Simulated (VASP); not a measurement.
# SiN (Fm-3m) in VASP: further runs

SiN is run at these levels: PBEsol; tasks: relaxation of cell and atoms, single point.

All numbers are computed with VASP 6.6.1; they aren't measurements. Logs are shortened: lines on timing, memory, paths and dates and some standing lists are left out, and cuts for length are marked.

### 1 The cell of the first run

It takes space group Fm-3m (No. 225, cubic). The conventional cell has a = 3.618 Å, b = 3.618 Å, c = 3.618 Å, α = 90.00°, β = 90.00°, γ = 90.00°. Within 2.4 Å of Si (site symmetry m-3m) lie 6 N at 1.81 Å. Within 2.4 Å of N (site symmetry m-3m) lie 6 Si at 1.81 Å.

### 2 Relaxation of cell and atoms, PBEsol

Contents of INCAR:

```
SYSTEM = SiN
  PREC = Accurate
  ENCUT = 600
  EDIFF = 1E-7
  ISMEAR = 0
  SIGMA = 0.1
  LREAL = .False.
  LASPH = .True.
  NELM = 120
  ALGO = Normal
  ISIF = 3
  LWAVE = .False.
  LCHARG = .False.
  GGA = PS
  IBRION = 2
  NSW = 100
  EDIFFG = -0.05
  GGA_COMPAT = .False.
  NELMIN = 4
```

Contents of KPOINTS:

```
regular mesh
0
Gamma
  10 10 10
  0 0 0
```

Contents of POSCAR:

```
SiN
1.0
    0.0000000000      1.8088130244      1.8088130244
    1.8088130244      0.0000000000      1.8088130244
    1.8088130244      1.8088130244      0.0000000000
Si N
1 1
Direct
    0.0000000000      0.0000000000      0.0000000000
    0.5000000000      0.5000000000      0.5000000000
```

Potentials or basis: VASP PAW PBE potentials, release 64 (Si, N).

Launch:

```bash
$ cat potpaw_PBE.64/Si/POTCAR potpaw_PBE.64/N/POTCAR > POTCAR
$ mpirun -np 1 vasp_std > vasp.out
```

OUTCAR:

```text
SYSTEM = SiN
   PREC = Accurate
   ENCUT = 600
   EDIFF = 1E-7
   ISMEAR = 0
   LREAL = .False.
   LASPH = .True.
   NELM = 120
   ISIF = 3
   GGA = PS
   IBRION = 2
   NSW = 100
   EDIFFG = -0.05
   NELMIN = 4

 ion  position               nearest neighbor table
   1  0.000  0.000  0.000-   2 1.81   2 1.81   2 1.81   2 1.81   2 1.81   2 1.81
   2  0.500  0.500  0.500-   1 1.81   1 1.81   1 1.81   1 1.81   1 1.81   1 1.81

  LATTYP: Found a face centered cubic cell.
 ALAT       =     3.6176260488

  Lattice vectors:

 A1 = (   0.0000000000,   1.8088130244,   1.8088130244)
 A2 = (   1.8088130244,   0.0000000000,   1.8088130244)
 A3 = (   1.8088130244,   1.8088130244,   0.0000000000)

Analysis of symmetry for initial positions (statically):
=====================================================================
 Subroutine PRICEL returns:
 Original cell was already a primitive cell.

 Routine SETGRP: Setting up the symmetry group for a
 face centered cubic supercell.

 Subroutine GETGRP returns: Found 48 space group operations
 (whereof 48 operations were pure point group operations)
 out of a pool of 48 trial point group operations.

The static configuration has the point symmetry O_h .

Analysis of symmetry for dynamics (positions and initial velocities):
=====================================================================
 Subroutine PRICEL returns:
 Original cell was already a primitive cell.

 Routine SETGRP: Setting up the symmetry group for a
 face centered cubic supercell.

 Subroutine GETGRP returns: Found 48 space group operations
 (whereof 48 operations were pure point group operations)
 out of a pool of 48 trial point group operations.

The dynamic configuration has the point symmetry O_h .

 Subroutine INISYM returns: Found 48 space group operations
 (whereof 48 operations are pure point group operations),
 and found     1 'primitive' translations

----------------------------------------------------------------------------------------

                                     Primitive cell

  volume of cell :      11.8362

  direct lattice vectors                    reciprocal lattice vectors
     0.000000000  1.808813024  1.808813024    -0.276424370  0.276424370  0.276424370
     1.808813024  0.000000000  1.808813024     0.276424370 -0.276424370  0.276424370
     1.808813024  1.808813024  0.000000000     0.276424370  0.276424370 -0.276424370

  length of vectors
     2.558047911  2.558047911  2.558047911     0.478781053  0.478781053  0.478781053

  position of ions in fractional coordinates (direct lattice)
     0.000000000  0.000000000  0.000000000
     0.500000000  0.500000000  0.500000000

  ion indices of the primitive-cell ions
   primitive index   ion index
                 1           1
                 2           2

----------------------------------------------------------------------------------------

 KPOINTS: regular mesh

Automatic generation of k-mesh.
 Grid dimensions read from file:
 generate k-points for:   10   10   10

 Generating k-lattice:

  Cartesian coordinates                     Fractional coordinates (reciprocal lattice)
    -0.027642437  0.027642437  0.027642437     0.100000000  0.000000000  0.000000000
     0.027642437 -0.027642437  0.027642437     0.000000000  0.100000000  0.000000000
     0.027642437  0.027642437 -0.027642437     0.000000000  0.000000000  0.100000000

  Length of vectors
     0.047878105  0.047878105  0.047878105

  Shift w.r.t. Gamma in fractional coordinates (k-lattice)
     0.000000000  0.000000000  0.000000000

 Subroutine IBZKPT returns following result:
 ===========================================

 Found     47 irreducible k-points:

 Following reciprocal coordinates:
            Coordinates               Weight
  0.000000  0.000000  0.000000      1.000000
  0.100000  0.000000  0.000000      8.000000
  0.200000  0.000000  0.000000      8.000000
  0.300000  0.000000  0.000000      8.000000
  0.400000  0.000000  0.000000      8.000000
  0.500000  0.000000  0.000000      4.000000
[... 16 lines left out ...]
  0.300000  0.300000  0.000000      6.000000
  0.400000  0.300000  0.000000     24.000000
 [... further k-points ...]
   k-points           NKPTS =     47   k-points in BZ     NKDIM =     47   number of bands    NBANDS=      8
   number of dos      NEDOS =    301   number of ions     NIONS =      2
   total plane-waves  NPLWV =   8000
   dimension x,y,z NGX =    20 NGY =   20 NGZ =   20
   dimension x,y,z NGXF=    40 NGYF=   40 NGZF=   40
   ions per type =               1   1
   NGX,Y,Z   is equivalent  to a cutoff of  13.00, 13.00, 13.00 a.u.
   NGXF,Y,Z  is equivalent  to a cutoff of  26.00, 26.00, 26.00 a.u.
 SYSTEM =  SiN
   PREC   = accura    normal or accurate (medium, high low for compatibility)
   ISTART =      0    job   : 0-new  1-cont  2-samecut
   ICHARG =      2    charge: 1-file 2-atom 10-const
   ISPIN  =      1    spin polarized calculation?
   LNONCOLLINEAR =      F non collinear calculations
   LSORBIT =      F    spin-orbit coupling
   LASPH  =      T    aspherical Exc in radial PAW
   ENCUT  =  600.0 eV  44.10 Ry    6.64 a.u.   5.11  5.11  5.11*2*pi/ulx,y,z
   NELM   =    120;   NELMIN=  4; NELMDL= -5     # of ELM steps
   EDIFF  = 0.1E-06   stopping-criterion for ELM
   LREAL  =      F    real-space projection
   EDIFFG = -.5E-01   stopping-criterion for IOM
   NSW    =    100    number of steps for IOM
   IBRION =      2    ionic relax: 0-MD 1-quasi-New 2-CG
   NFREE  =      1    steps in history (QN), initial steepest desc. (CG)
   ISIF   =      3    stress and relaxation
   ISYM   =      2    0-nonsym 1-usesym 2-fastsym
   POTIM  = 0.5000    time-step for ionic-motion
   TEBEG  =    0.0;   TEEND  =   0.0 temperature during run
   PSTRESS=    0.0 pullay stress
   NELECT =       9.0000    total number of electrons
   NUPDOWN=      -1.0000    fix difference up-down
   EMIN   =  10.00;   EMAX   =-10.00  energy-range for DOS
   EFERMI =   0.00;   METHOD = LEGACY
   ISMEAR =     0;   SIGMA  =   0.10  broadening in eV -4-tet -1-fermi 0-gaus
   EFERMI_NEDOS =   21; number of points for ismear=-14 and -15
   IALGO  =     38    algorithm
   IMIX   =      4    mixing-type and parameters
     AMIX     =   0.40;   BMIX     =  1.00
     AMIX_MAG =   1.60;   BMIX_MAG =  1.00
  volume/ion in A,a.u.               =       5.92        39.94
  Fermi-wavevector in a.u.,A,eV,Ry     =   1.494234  2.823693 30.378214  2.232736
  Thomas-Fermi vector in A             =   2.606533
   LORBIT       =      0    0 simple, 1 ext, 2 COOP (PROOUT), +10 PAW based schemes
   GGA     = PS    functional components
   LHFCALC =     F    Hartree Fock is set to
   AEXX    =    0.0000 exact exchange contribution
   IVDW    =     0    specifies the selected vdW correction
   LEPSILON=     F    determine dielectric tensor
   LRPA    =     F    only Hartree local field effects (RPA)
 conjugate gradient relaxation of ions
 non-spin polarized calculation
 Gauss-broadening in eV      SIGMA  =   0.10
  energy-cutoff  :      600.00
  volume of cell :       11.84
 maximum number of plane-waves:       411
   NGX = 11   NGY = 11   NGZ = 11

--------------------------------------- Ionic step        1  -------------------------------------------

 number of electron       8.9999999 magnetization

 Free energy of the ion-electron system (eV)
  ---------------------------------------------------
  ext. energy  EPLUGINS =         0.00000000
  ---------------------------------------------------
  free energy    TOTEN  =       -10.82489626 eV

  energy without entropy =      -10.82235182  energy(sigma->0) =      -10.82362404

------------------------ aborting loop because EDIFF is reached ----------------------------------------

  FORCE on cell =-STRESS in cart. coord.  units (eV):
  Direction    XX          YY          ZZ          XY          YZ          ZX
  --------------------------------------------------------------------------------------
  -------------------------------------------------------------------------------------
  Total       14.3420045     14.3420045     14.3420045      0.0000000      0.0000000     -0.0000000
  in kB     1941.3748998   1941.3748998   1941.3748998      0.0000000      0.0000000     -0.0000000
  external PRESSURE =    1941.3748998 kB  Pullay stress =       0.0000000 kB
[... 21 lines left out ...]
  energy  without entropy=      -10.8223518215  energy(sigma->0) =      -10.82362404

--------------------------------------- Ionic step        2  -------------------------------------------

 number of electron       9.0000001 magnetization

 E-fermi :   5.3431     XC(G=0): -10.4163

 val. band max:        5.2871359666   @ k =  -0.3000   0.3000   0.0000
 cond. band min:       5.3765957859   @ k =  -0.4000   0.4000   0.2000
 fundamental gap:      0.0894598193
 Fermi energy:         5.3431209970

 k-point     1 :       0.0000    0.0000    0.0000
  band No.  band energies     occupation
      1      -9.9869      2.00000
      2       1.4434      2.00000
      3       3.7471      2.00000
      4       3.7471      2.00000
      5       3.7471      2.00000
      6      11.8549      0.00000
      7      11.8549      0.00000
      8      11.8549      0.00000
[... 358 lines left out ...]
  energy  without entropy=      -13.8566628683  energy(sigma->0) =      -13.85741140

--------------------------------------- Ionic step        5  -------------------------------------------

 number of electron       8.9999998 magnetization

 Free energy of the ion-electron system (eV)
  ---------------------------------------------------
  ext. energy  EPLUGINS =         0.00000000
  ---------------------------------------------------
  free energy    TOTEN  =       -13.85828683 eV

  energy without entropy =      -13.85659603  energy(sigma->0) =      -13.85744143

 E-fermi :  12.4364     XC(G=0): -12.3156

 val. band max:       12.3691037383   @ k =  -0.1000   0.1000   0.0000
 cond. band min:      12.4950250563   @ k =   0.2000   0.0000   0.0000
 fundamental gap:      0.1259213180
 Fermi energy:        12.4363660181

 k-point     1 :       0.0000    0.0000    0.0000
  band No.  band energies     occupation
      1      -8.6420      2.00000
      2       8.1907      2.00000
      3       8.1907      2.00000
      4       8.1907      2.00000
      5      10.4428      2.00000
      6      21.2861      0.00000
      7      21.2861      0.00000
      8      21.2861      0.00000
[... 282 lines left out ...]
  FREE ENERGIE OF THE ION-ELECTRON SYSTEM (eV)
  ---------------------------------------------------
  free  energy   TOTEN  =       -13.8582868254 eV

  energy  without entropy=      -13.8565960271  energy(sigma->0) =      -13.85744143

 reached required accuracy - stopping structural energy minimisation
```

It took 15 s on 1 thread of AMD EPYC 7R43 (Zen 3), shared host; peak memory 0.09 GiB.

What came out:

| Property | Result |
| --- | --- |
| Free energy | -13.8583 eV |
| Relaxed volume | 9.32 Å³/atom |
| Relaxed cell | a = 2.977 Å, b = 2.977 Å, c = 2.977 Å, α = 60.00°, β = 60.00°, γ = 60.00° |
| Space group after relaxing (to 0.1 Å) | Fm-3m (No. 225) |
| Energy gained by relaxing | 1516.7 meV/atom |
| Ionic steps | 5 |
| Pressure after relaxing | 0.8 GPa |
| Band gap on the k mesh | zero (an odd number of electrons rules out a gap without spin polarisation) |

Step by step:
| step | energy change (eV) | largest force (eV/Å) | pressure (GPa) | volume (Å³) |
| --- | --- | --- | --- | --- |
| 1 | 0.0000 | 0.0000 | 194.14 | 11.84 |
| 2 | -1.0737 | 0.0000 | -45.02 | 28.86 |
| 3 | -3.0284 | 0.0000 | -4.28 | 19.10 |
| 4 | -3.0333 | 0.0000 | -1.06 | 18.81 |
| 5 | -3.0334 | 0.0000 | 0.82 | 18.65 |

Final structure:
```yaml
crystal:
  lattice:
    - [0.00000, 2.10473, 2.10473]
    - [2.10473, 0.00000, 2.10473]
    - [2.10473, 2.10473, 0.00000]
  atoms:
    - { symbol: Si, position: [0.00000, 0.00000, 0.00000] }
    - { symbol: N, position: [0.50000, 0.50000, 0.50000] }
```

Levels at points of the mesh, in eV from the Fermi level:
| k point | band 3 | band 4 | band 5 | band 6 | band 7 | band 8 |
| --- | --- | --- | --- | --- | --- | --- |
| (0.00, 0.00, 0.00) | -4.25 | -4.25 | -1.99 | 8.85 | 8.85 | 8.85 |
| (0.50, 0.00, 0.00) | -4.88 | -4.88 | 0.26 | 3.15 | 3.15 | 4.62 |
| (0.50, 0.50, 0.00) | -7.08 | -7.08 | -4.47 | 1.26 | 7.72 | 8.89 |

Caveat: the volume moved by over 15 % at a fixed basis, so the end points are rough; the PAW data sets were made with another functional, which shifts forces and pressure a little; an odd number of electrons without spin polarisation forces a metal; a magnetic or distorted state may lie lower.

### 3 Relaxation of cell and atoms, PBEsol

This run uses another cell than the first one, of 9.40 Å³/atom.

Contents of INCAR:

```
PREC = Accurate ; ENCUT = 600
EDIFF = 1E-7 ; ISMEAR = -1
SIGMA = 0.15 ; LREAL = False
LASPH = True ; NELM = 120
ALGO = Normal ; ISIF = 3
LWAVE = False ; LCHARG = False
GGA = PS ; IBRION = 2
NSW = 80 ; EDIFFG = -0.001
GGA_COMPAT = False ; NELMIN = 4
```

Contents of KPOINTS:

```
Automatic mesh
0
Gamma
  20 20 20
```

Contents of POSCAR:

```
SiN
1.0
    0.0000000000      2.1102180533      2.1102180533
    2.1102180533      0.0000000000      2.1102180533
    2.1102180533      2.1102180533      0.0000000000
Si N
1 1
Direct
    0.0000000000      0.0000000000      0.0000000000
    0.5000000000      0.5000000000      0.5000000000
```

Potentials or basis: VASP PAW PBE potentials, release 64 (Si, N).

Launch:

```bash
$ cat potpaw_PBE.64/Si/POTCAR potpaw_PBE.64/N/POTCAR > POTCAR
$ mpirun -np 1 vasp_std > vasp.out
```

Wall time 44 s (1 thread of Intel Xeon 8481C, shared host); peak memory 0.17 GiB.

Results (log left out):

```yaml
Free_energy: -13.8857 eV
Relaxed_volume: 9.41 Å³/atom
Relaxed_cell: a = 2.986 Å, b = 2.986 Å, c = 2.986 Å, α = 60.00°, β = 60.00°, γ = 60.00°
Space_group_after_relaxing_to_0.1_Å: Fm-3m (No. 225)
Energy_gained_by_relaxing: 0.0 meV/atom
Ionic_steps: 3
Pressure_after_relaxing: 0.0 GPa
Band_gap_on_the_k_mesh: zero (an odd number of electrons rules out a gap without spin polarisation)
```

Final structure:
```xyz
2
Lattice="0.0000 2.1112 2.1112 2.1112 0.0000 2.1112 2.1112 2.1112 0.0000" Properties=species:S:1:pos:R:3 pbc="T T T"
Si    0.0000    0.0000    0.0000
N     2.1112    2.1112    2.1112
```

Levels at points of the mesh, in eV from the Fermi level:
| k point | band 2 | band 3 | band 4 | band 5 | band 6 | band 7 |
| --- | --- | --- | --- | --- | --- | --- |
| (0.00, 0.00, 0.00) | -4.22 | -4.22 | -4.22 | -2.10 | 7.21 | 7.21 |
| (0.50, 0.00, 0.00) | -12.86 | -4.85 | -4.85 | 0.22 | 3.10 | 3.10 |
| (0.50, 0.50, 0.00) | -11.22 | -7.03 | -7.03 | -4.54 | 1.28 | 7.62 |

Caveat: the PAW data sets were made with another functional, which shifts forces and pressure a little; an odd number of electrons without spin polarisation forces a metal; a magnetic or distorted state may lie lower.

### 4 Single point, PBEsol

This run uses another cell than the first one, of 9.40 Å³/atom.

Contents of INCAR:

```
SYSTEM = SiN
PREC     = Accurate       ! precision mode
ENCUT    = 600            ! plane-wave cutoff, eV
EDIFF    = 1E-6           ! SCF threshold, eV
ISMEAR   = 0              ! smearing method
SIGMA    = 0.1            ! smearing width, eV
LREAL    = .FALSE.        ! projectors in reciprocal space
LASPH    = .TRUE.         ! aspherical terms in the spheres
NELM     = 120            ! most SCF steps
ALGO     = Normal         ! electronic algorithm
ISIF     = 2              ! what is computed and relaxed
LWAVE    = .FALSE.        ! write WAVECAR
LCHARG   = .TRUE.         ! write CHGCAR
GGA      = PS             ! functional
LELF     = .TRUE.         ! ELF
LVHAR    = .TRUE.       
NBANDS   = 12             ! bands
GGA_COMPAT= .FALSE.
```

Contents of KPOINTS:

```
regular mesh
0
G
  10 10 10
  0 0 0
```

Contents of POSCAR:

```
SiN
1.0
    0.0000000000      2.1103748783      2.1103748783
    2.1103748783      0.0000000000      2.1103748783
    2.1103748783      2.1103748783      0.0000000000
Si N
1 1
Direct
    0.0000000000      0.0000000000      0.0000000000
    0.5000000000      0.5000000000      0.5000000000
```

Potentials or basis: VASP PAW PBE potentials, release 64 (Si, N).

Launch:

```bash
$ cat potpaw_PBE.64/Si/POTCAR potpaw_PBE.64/N/POTCAR > POTCAR
$ mpirun -np 1 vasp_std > vasp.out
```

OUTCAR:

```text
SYSTEM = SiN
   PREC = Accurate
   ENCUT = 600
   EDIFF = 1E-6
   ISMEAR = 0
   LREAL = .FALSE.
   LASPH = .TRUE.
   NELM = 120
   ISIF = 2
   GGA = PS

 ion  position               nearest neighbor table
   1  0.000  0.000  0.000-   2 2.11   2 2.11   2 2.11   2 2.11   2 2.11   2 2.11
   2  0.500  0.500  0.500-   1 2.11   1 2.11   1 2.11   1 2.11   1 2.11   1 2.11

  LATTYP: Found a face centered cubic cell.
 ALAT       =     4.2207497566

  Lattice vectors:

 A1 = (   0.0000000000,   2.1103748783,   2.1103748783)
 A2 = (   2.1103748783,   0.0000000000,   2.1103748783)
 A3 = (   2.1103748783,   2.1103748783,   0.0000000000)
[... 537 lines left out ...]
      9      20.6356      0.00000
     10      27.6723      0.00000
     11      29.2213      0.00000
     12      30.3500      0.00000

 [... further k-points ...]
[... 5 lines left out ...]
  --------------------------------------------------------------------------------------
  -------------------------------------------------------------------------------------
  Total        0.0131100      0.0131100      0.0131100     -0.0000000     -0.0000000     -0.0000000
  in kB        1.1173879      1.1173879      1.1173879     -0.0000000     -0.0000000     -0.0000000
  external PRESSURE =       1.1173879 kB  Pullay stress =       0.0000000 kB

 VOLUME and BASIS-vectors are now :
 -----------------------------------------------------------------------------
  energy-cutoff  :      600.00
  volume of cell :       18.80
      direct lattice vectors                 reciprocal lattice vectors
     0.000000000  2.110374878  2.110374878    -0.236924731  0.236924731  0.236924731
     2.110374878  0.000000000  2.110374878     0.236924731 -0.236924731  0.236924731
     2.110374878  2.110374878  0.000000000     0.236924731  0.236924731 -0.236924731

 POSITION                                       TOTAL-FORCE (eV/Angst)
 -----------------------------------------------------------------------------------
      0.00000      0.00000      0.00000        -0.000000      0.000000      0.000000
      2.11037      2.11037      2.11037         0.000000     -0.000000     -0.000000
 -----------------------------------------------------------------------------------
    total drift:                               -0.000000     -0.000000      0.000000

  FREE ENERGIE OF THE ION-ELECTRON SYSTEM (eV)
  ---------------------------------------------------
  free  energy   TOTEN  =       -13.8776699023 eV

  energy  without entropy=      -13.8761744953  energy(sigma->0) =      -13.87692220
```

stdout:

```text
POSCAR found type information on POSCAR SiN
 POSCAR found :  2 types and       2 ions
 scaLAPACK will be used
 -----------------------------------------------------------------------------
|                                                                             |
|                                                                             |
|     You enforced a specific xc type in the INCAR file but a different       |
|     I HOPE YOU KNOW WHAT YOU ARE DOING!                                     |
|                                                                             |
 -----------------------------------------------------------------------------

 LDA part: xc-table for (Slater+PW92), standard interpolation
 POSCAR, INCAR and KPOINTS ok, starting setup
 FFT: planning ... GRIDC
 FFT: planning ... GRID_SOFT
 FFT: planning ... GRID
 WAVECAR not read
 entering main loop
```

Run time: 6.1 s. Hardware: 1 thread of Intel Xeon 8481C, shared host; peak memory 0.13 GiB.

What came out:

- Free energy: -13.8777 eV
- Pressure: 0.1 GPa
- Band gap on the k mesh: zero (an odd number of electrons rules out a gap without spin polarisation)

Caveat: the PAW data sets were made with another functional, which shifts forces and pressure a little; an odd number of electrons without spin polarisation forces a metal; a magnetic or distorted state may lie lower.

[end of part 1 of 2]

The gap in the log of VASP goes by the Fermi energy; the results here count the filled bands.